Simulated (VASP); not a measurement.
# NbTe3Os2 (P-3m1) in VASP: single point with PBE

Aim: the single point of NbTe3Os2 with PBE.

Program: VASP 6.6.1. These are calculated values, not measurements. Logs are shortened: lines on timing, memory, paths and dates and some standing lists are left out, and cuts for length are marked.

## (1) The cell of the first run

Symmetry: P-3m1, No. 164, trigonal system. Conventional cell: a = 4.646 Å, b = 4.646 Å, c = 6.471 Å, α = 90.00°, β = 90.00°, γ = 120.00°. Within 3.8 Å of Nb (site symmetry -3m) lie 8 Te at 2.92 to 3.24 Å and 6 Os at 3.09 Å. Within 3.6 Å of Te (site symmetry 3m) lie 4 Os at 2.68 to 2.71 Å and 3 Nb at 2.92 Å and 6 Te at 3.40 to 3.53 Å. Within 4.2 Å of Te (site symmetry -3m) lie 6 Os at 3.18 Å and 2 Nb at 3.24 Å and 6 Te at 3.40 Å. Os (site symmetry 3m) has 7 Te at 2.68 to 3.18 Å and 3 Nb at 3.09 Å within 3.5 Å.

## (2) Single point, PBE

INCAR

```
PREC = Accurate
ENCUT = 520
EDIFF = 1E-7
ISMEAR = 0
SIGMA = 0.1
LREAL = F
LASPH = T
NELM = 100
ALGO = Normal
ISIF = 2
LWAVE = F
LCHARG = F
GGA = PE
NBANDS = 32
```

KPOINTS

```
Automatic mesh
0
Gamma
  12 12 6
```

POSCAR

```
NbTe3Os2
1.0
    4.6457853079      0.0000000000      0.0000000000
   -2.3228926540      4.0233680972      0.0000000000
    0.0000000000      0.0000000000      6.4707706030
Nb Te Os
1 3 2
Direct
    0.0000000000      0.0000000000      0.5000000000
    0.6666666667      0.3333333333      0.6776889500
    0.0000000000      0.0000000000      0.0000000000
    0.3333333333      0.6666666667      0.3223110500
    0.3333333333      0.6666666667      0.7358693621
    0.6666666667      0.3333333333      0.2641306379
```

Potentials or basis: VASP PAW PBE potentials, release 64 (Nb_sv, Te, Os).

Launch:

```bash
> cat potpaw_PBE.64/Nb_sv/POTCAR potpaw_PBE.64/Te/POTCAR potpaw_PBE.64/Os/POTCAR > POTCAR
> mpirun -np 1 vasp_std > vasp.out
```

OUTCAR:

```text
PREC = Accurate
   ENCUT = 520
   EDIFF = 1E-7
   ISMEAR = 0
   LREAL = F
   LASPH = T
   NELM = 100
   ISIF = 2
   GGA = PE

 ion  position               nearest neighbor table
   1  0.000  0.000  0.500-   2 2.92   4 2.92   2 2.92   4 2.92   2 2.92   4 2.92   5 3.09   6 3.09
                             6 3.09   5 3.09   5 3.09   6 3.09   3 3.24   3 3.24
   2  0.667  0.333  0.678-   6 2.68   5 2.71   5 2.71   5 2.71   1 2.92   1 2.92   1 2.92   3 3.40
                             3 3.40   3 3.40   4 3.53   4 3.53   4 3.53
   3  0.000  0.000  0.000-   5 3.18   6 3.18   6 3.18   5 3.18   6 3.18   5 3.18   1 3.24   1 3.24
                             4 3.40   2 3.40   4 3.40   2 3.40   2 3.40   4 3.40
   4  0.333  0.667  0.322-   5 2.68   6 2.71   6 2.71   6 2.71   1 2.92   1 2.92   1 2.92   3 3.40
                             3 3.40   3 3.40   2 3.53   2 3.53   2 3.53
   5  0.333  0.667  0.736-   4 2.68   2 2.71   2 2.71   2 2.71   1 3.09   1 3.09   1 3.09   3 3.18
                             3 3.18   3 3.18
   6  0.667  0.333  0.264-   2 2.68   4 2.71   4 2.71   4 2.71   1 3.09   1 3.09   1 3.09   3 3.18
                             3 3.18   3 3.18

  LATTYP: Found a hexagonal cell.
 ALAT       =     4.6457853079
 C/A-ratio  =     1.3928260077

  Lattice vectors:

 A1 = (   4.6457853079,   0.0000000000,   0.0000000000)
 A2 = (  -2.3228926540,   4.0233680972,   0.0000000000)
 A3 = (   0.0000000000,   0.0000000000,   6.4707706030)

Analysis of symmetry for initial positions (statically):
=====================================================================
 Subroutine PRICEL returns:
 Original cell was already a primitive cell.

 Routine SETGRP: Setting up the symmetry group for a
 hexagonal supercell.

 Subroutine GETGRP returns: Found 12 space group operations
 (whereof 12 operations were pure point group operations)
 out of a pool of 24 trial point group operations.

The static configuration has the point symmetry D_3d.

Analysis of symmetry for dynamics (positions and initial velocities):
=====================================================================
 Subroutine PRICEL returns:
 Original cell was already a primitive cell.

 Routine SETGRP: Setting up the symmetry group for a
 hexagonal supercell.

 Subroutine GETGRP returns: Found 12 space group operations
 (whereof 12 operations were pure point group operations)
 out of a pool of 24 trial point group operations.

The dynamic configuration has the point symmetry D_3d.

 Subroutine INISYM returns: Found 12 space group operations
 (whereof 12 operations are pure point group operations),
 and found     1 'primitive' translations

----------------------------------------------------------------------------------------

                                     Primitive cell

  volume of cell :     120.9497

  direct lattice vectors                    reciprocal lattice vectors
     4.645785308  0.000000000  0.000000000     0.215248862  0.124273988  0.000000000
    -2.322892654  4.023368097  0.000000000     0.000000000  0.248547977  0.000000000
     0.000000000  0.000000000  6.470770603     0.000000000  0.000000000  0.154541099

  length of vectors
     4.645785308  4.645785308  6.470770603     0.248547977  0.248547977  0.154541099

  position of ions in fractional coordinates (direct lattice)
     0.000000000  0.000000000  0.500000000
     0.666666667  0.333333333  0.677688950
     0.000000000  0.000000000  0.000000000
     0.333333333  0.666666667  0.322311050
     0.333333333  0.666666667  0.735869362
     0.666666667  0.333333333  0.264130638

  ion indices of the primitive-cell ions
   primitive index   ion index
                 1           1
                 2           2
                 3           3
                 4           4
                 5           5
                 6           6

----------------------------------------------------------------------------------------

 KPOINTS: Automatic mesh

Automatic generation of k-mesh.
 Grid dimensions read from file:
 generate k-points for:   12   12    6

 Generating k-lattice:

  Cartesian coordinates                     Fractional coordinates (reciprocal lattice)
     0.017937405  0.010356166  0.000000000     0.083333333  0.000000000  0.000000000
     0.000000000  0.020712331  0.000000000     0.000000000  0.083333333  0.000000000
     0.000000000  0.000000000  0.025756850     0.000000000  0.000000000  0.166666667

  Length of vectors
     0.020712331  0.020712331  0.025756850

  Shift w.r.t. Gamma in fractional coordinates (k-lattice)
     0.000000000  0.000000000  0.000000000

 Subroutine IBZKPT returns following result:
 ===========================================

 Found    100 irreducible k-points:

 Following reciprocal coordinates:
            Coordinates               Weight
  0.000000  0.000000  0.000000      1.000000
  0.083333 -0.000000  0.000000      6.000000
  0.166667 -0.000000  0.000000      6.000000
  0.250000 -0.000000  0.000000      6.000000
  0.333333 -0.000000  0.000000      6.000000
  0.416667 -0.000000  0.000000      6.000000
[... 16 lines left out ...]
  0.166667 -0.000000  0.166667      6.000000
  0.000000  0.166667  0.166667      6.000000
 [... further k-points ...]
   k-points           NKPTS =    100   k-points in BZ     NKDIM =    100   number of bands    NBANDS=     32
   number of dos      NEDOS =    301   number of ions     NIONS =      6
   total plane-waves  NPLWV =  62208
   dimension x,y,z NGX =    36 NGY =   36 NGZ =   48
   dimension x,y,z NGXF=    72 NGYF=   72 NGZF=   96
   ions per type =               1   3   2
   NGX,Y,Z   is equivalent  to a cutoff of  12.88, 12.88, 12.33 a.u.
   NGXF,Y,Z  is equivalent  to a cutoff of  25.76, 25.76, 24.66 a.u.
 SYSTEM =  unknown system
   PREC   = accura    normal or accurate (medium, high low for compatibility)
   ISTART =      0    job   : 0-new  1-cont  2-samecut
   ICHARG =      2    charge: 1-file 2-atom 10-const
   ISPIN  =      1    spin polarized calculation?
   LNONCOLLINEAR =      F non collinear calculations
   LSORBIT =      F    spin-orbit coupling
   LASPH  =      T    aspherical Exc in radial PAW
   ENCUT  =  520.0 eV  38.22 Ry    6.18 a.u.   8.64  8.64 12.03*2*pi/ulx,y,z
   NELM   =    100;   NELMIN=  2; NELMDL= -5     # of ELM steps
   EDIFF  = 0.1E-06   stopping-criterion for ELM
   LREAL  =      F    real-space projection
   EDIFFG = 0.1E-05   stopping-criterion for IOM
   NSW    =      0    number of steps for IOM
   IBRION =     -1    ionic relax: 0-MD 1-quasi-New 2-CG
   NFREE  =      0    steps in history (QN), initial steepest desc. (CG)
   ISIF   =      2    stress and relaxation
   ISYM   =      2    0-nonsym 1-usesym 2-fastsym
   POTIM  = 0.5000    time-step for ionic-motion
   TEBEG  =    0.0;   TEEND  =   0.0 temperature during run
   PSTRESS=    0.0 pullay stress
   NELECT =      47.0000    total number of electrons
   NUPDOWN=      -1.0000    fix difference up-down
   EMIN   =  10.00;   EMAX   =-10.00  energy-range for DOS
   EFERMI =   0.00;   METHOD = LEGACY
   ISMEAR =     0;   SIGMA  =   0.10  broadening in eV -4-tet -1-fermi 0-gaus
   EFERMI_NEDOS =   21; number of points for ismear=-14 and -15
   IALGO  =     38    algorithm
   IMIX   =      4    mixing-type and parameters
     AMIX     =   0.40;   BMIX     =  1.00
     AMIX_MAG =   1.60;   BMIX_MAG =  1.00
  volume/ion in A,a.u.               =      20.16       136.03
  Fermi-wavevector in a.u.,A,eV,Ry     =   1.194646  2.257553 19.417942  1.427179
  Thomas-Fermi vector in A             =   2.330631
   LORBIT       =      0    0 simple, 1 ext, 2 COOP (PROOUT), +10 PAW based schemes
   GGA     = PE    functional components
   LHFCALC =     F    Hartree Fock is set to
   AEXX    =    0.0000 exact exchange contribution
   IVDW    =     0    specifies the selected vdW correction
   LEPSILON=     F    determine dielectric tensor
   LRPA    =     F    only Hartree local field effects (RPA)
 non-spin polarized calculation
 Gauss-broadening in eV      SIGMA  =   0.10
  energy-cutoff  :      520.00
  volume of cell :      120.95
 maximum number of plane-waves:      3312
 NGX is ok and might be reduce to    36

 number of electron      47.0000002 magnetization

 Free energy of the ion-electron system (eV)
  ---------------------------------------------------
  ext. energy  EPLUGINS =         0.00000000
  ---------------------------------------------------
  free energy    TOTEN  =       -38.92341134 eV

  energy without entropy =      -38.89944957  energy(sigma->0) =      -38.91143045

 E-fermi :  10.1910     XC(G=0): -11.7265

 val. band max:       10.1865120447   @ k =   0.0000   0.0000   0.1667
 cond. band min:      10.1952243176   @ k =   0.0000   0.3333   0.1667
 fundamental gap:      0.0087122729
 Fermi energy:        10.1910290616

 k-point     1 :       0.0000    0.0000    0.0000
  band No.  band energies     occupation
      1     -45.3134      2.00000
      2     -21.4686      2.00000
      3     -21.3802      2.00000
      4     -21.3802      2.00000
      5      -4.4018      2.00000
      6      -2.2252      2.00000
[... 24 lines left out ...]
     31      12.2822      0.00000
     32      13.8896      0.00000

 k-point     2 :       0.0833   -0.0000    0.0000
  band No.  band energies     occupation
      1     -45.3134      2.00000
      2     -21.4684      2.00000
      3     -21.3814      2.00000
      4     -21.3804      2.00000
      5      -4.3416      2.00000
      6      -2.2254      2.00000
[... 24 lines left out ...]
     31      12.9760      0.00000
     32      13.2844      0.00000

 k-point     3 :       0.1667   -0.0000    0.0000
  band No.  band energies     occupation
      1     -45.3133      2.00000
      2     -21.4678      2.00000
      3     -21.3847      2.00000
      4     -21.3810      2.00000
      5      -4.1658      2.00000
      6      -2.2321      2.00000
[... 24 lines left out ...]
     31      12.8737      0.00000
     32      13.2375      0.00000

 k-point     4 :       0.2500   -0.0000    0.0000
  band No.  band energies     occupation
      1     -45.3131      2.00000
      2     -21.4669      2.00000
      3     -21.3893      2.00000
      4     -21.3819      2.00000
      5      -3.8891      2.00000
      6      -2.2607      2.00000
[... 24 lines left out ...]
     31      13.0869      0.00000
     32      13.2485      0.00000

 k-point     5 :       0.3333   -0.0000    0.0000
  band No.  band energies     occupation
      1     -45.3130      2.00000
      2     -21.4661      2.00000
      3     -21.3938      2.00000
      4     -21.3827      2.00000
      5      -3.5390      2.00000
      6      -2.3348      2.00000
[... 584 lines left out ...]
     31      13.1471      0.00000
     32      13.1852      0.00000

 k-point    22 :       0.0000    0.0833    0.1667
  band No.  band energies     occupation
      1     -45.3134      2.00000
      2     -21.4684      2.00000
      3     -21.3814      2.00000
      4     -21.3804      2.00000
      5      -4.2639      2.00000
      6      -2.5096      2.00000
[... 24 lines left out ...]
     31      13.0189      0.00000
     32      13.1557      0.00000

 k-point    23 :       0.1667   -0.0000    0.1667
  band No.  band energies     occupation
      1     -45.3133      2.00000
      2     -21.4678      2.00000
      3     -21.3847      2.00000
      4     -21.3810      2.00000
      5      -4.0915      2.00000
      6      -2.4668      2.00000
[... 24 lines left out ...]
     31      12.8147      0.00000
     32      13.0370      0.00000

 k-point    24 :       0.0000    0.1667    0.1667
  band No.  band energies     occupation
      1     -45.3133      2.00000
      2     -21.4678      2.00000
      3     -21.3847      2.00000
      4     -21.3810      2.00000
      5      -4.0904      2.00000
      6      -2.4647      2.00000
[... 24 lines left out ...]
     31      12.6526      0.00000
     32      13.3957      0.00000

 [... further k-points ...]
[... 5 lines left out ...]
  --------------------------------------------------------------------------------------
  -------------------------------------------------------------------------------------
  Total       -0.0900430     -0.0900430     -0.0750716      0.0000000      0.0000000     -0.0000000
  in kB       -1.1927674     -1.1927674     -0.9944468      0.0000000      0.0000000     -0.0000000
  external PRESSURE =      -1.1266605 kB  Pullay stress =       0.0000000 kB

 VOLUME and BASIS-vectors are now :
 -----------------------------------------------------------------------------
  energy-cutoff  :      520.00
  volume of cell :      120.95
      direct lattice vectors                 reciprocal lattice vectors
     4.645785308  0.000000000  0.000000000     0.215248862  0.124273988  0.000000000
    -2.322892654  4.023368097  0.000000000     0.000000000  0.248547977  0.000000000
     0.000000000  0.000000000  6.470770603     0.000000000  0.000000000  0.154541099

 POSITION                                       TOTAL-FORCE (eV/Angst)
 -----------------------------------------------------------------------------------
      0.00000      0.00000      3.23539         0.000000      0.000000      0.000000
      2.32289      1.34112      4.38517         0.000000     -0.000000     -0.007870
      0.00000      0.00000      0.00000         0.000000      0.000000      0.000000
     -0.00000      2.68225      2.08560        -0.000000      0.000000      0.007870
     -0.00000      2.68225      4.76164        -0.000000     -0.000000     -0.012092
      2.32289      1.34112      1.70913         0.000000      0.000000      0.012092
 -----------------------------------------------------------------------------------
    total drift:                               -0.000000     -0.000000      0.000000

  FREE ENERGIE OF THE ION-ELECTRON SYSTEM (eV)
  ---------------------------------------------------
  free  energy   TOTEN  =       -38.9234113408 eV

  energy  without entropy=      -38.8994495677  energy(sigma->0) =      -38.91143045
```

Wall time 11 min (1 thread of AMD EPYC 7R43 (Zen 3), shared host); peak memory 0.48 GiB.

Results:

| Property | Result |
| --- | --- |
| Free energy | -38.9234 eV |
| Pressure | -0.1 GPa |
| Largest force | 0.012 eV/Å |
| Band gap on the k mesh | zero (an odd number of electrons rules out a gap without spin polarisation) |

Forces on the atoms (eV/Å):
```
Nb   0.000  0.000  0.000
Te   0.000  0.000 -0.008
Te   0.000  0.000  0.000
Te   0.000  0.000  0.008
Os   0.000  0.000 -0.012
Os   0.000  0.000  0.012
```

Caveat: spin-orbit coupling is left out, which moves the levels of the heavy elements; an odd number of electrons without spin polarisation forces a metal; a magnetic or distorted state may lie lower.
